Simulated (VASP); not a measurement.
MnO2:

```
Mn O
1.0
     4.39600    0.00000    0.00000
     0.00000    4.39600    0.00000
     0.00000    0.00000    2.87100
Mn O
2 4
Direct
  0.00000 0.00000 0.00000
  0.50000 0.50000 0.50000
  0.30200 0.30200 0.00000
  0.19800 0.80200 0.50000
  0.69800 0.69800 0.00000
  0.80200 0.19800 0.50000
```

Base run:

| Item | Value |
| --- | --- |
| Program | VASP 6.6.1 |
| Functional | PBE |
| Potentials or basis | VASP PAW PBE potentials, release 64 (Mn_pv, O) |
| Cutoff | 520 eV |
| k mesh | 5 × 5 × 8 |
| Occupations | gaussian, width 0.05 eV |
| Spin | collinear spin, ferromagnetic start |
| Starting moments | [5.0, 5.0, 0.0, 0.0, 0.0, 0.0] μB |
| Fixed moment | 10 μB |
| Hubbard terms | Mn d U = 3.9 eV |

Its results: pressure 54.4 GPa; site moments Mn +3.85; O +0.43 μB; largest force 1.201 eV/Å.

Problem. The run is repeated on the same cell with these changes: fixed moment from 10 μB to 2 μB; moments at the start from [5.0, 5.0, 0.0, 0.0, 0.0, 0.0] to [1.0, 1.0, 0.0, 0.0, 0.0, 0.0]. What comes out?

Solution. Pressure 7.1 GPa; site moments Mn +1.20; O -0.10 μB; largest force 0.327 eV/Å.

Caveats: the total moment is fixed, so each spin has its own Fermi level and the state may be an excited one; the run started ferromagnetic, and an antiferromagnetic order may lie lower in energy; the stress differs along the axes, from 49 to 66 GPa (at least some runs); forces of over 1 eV/Å act on the atoms, so gaps and moduli don't describe the material at rest (at least some runs); the cell stands under pressure (at least some runs).

Run times: of two timed runs behind this (PBE+U single point; inputs of 6 atoms), the shorter took 2.5 min of wall time and the longer 4 min, on one MPI rank of AMD EPYC 9755. Launch command: `mpirun -np 1 vasp_std > vasp.out`. The hosts were shared, so the times are rough.
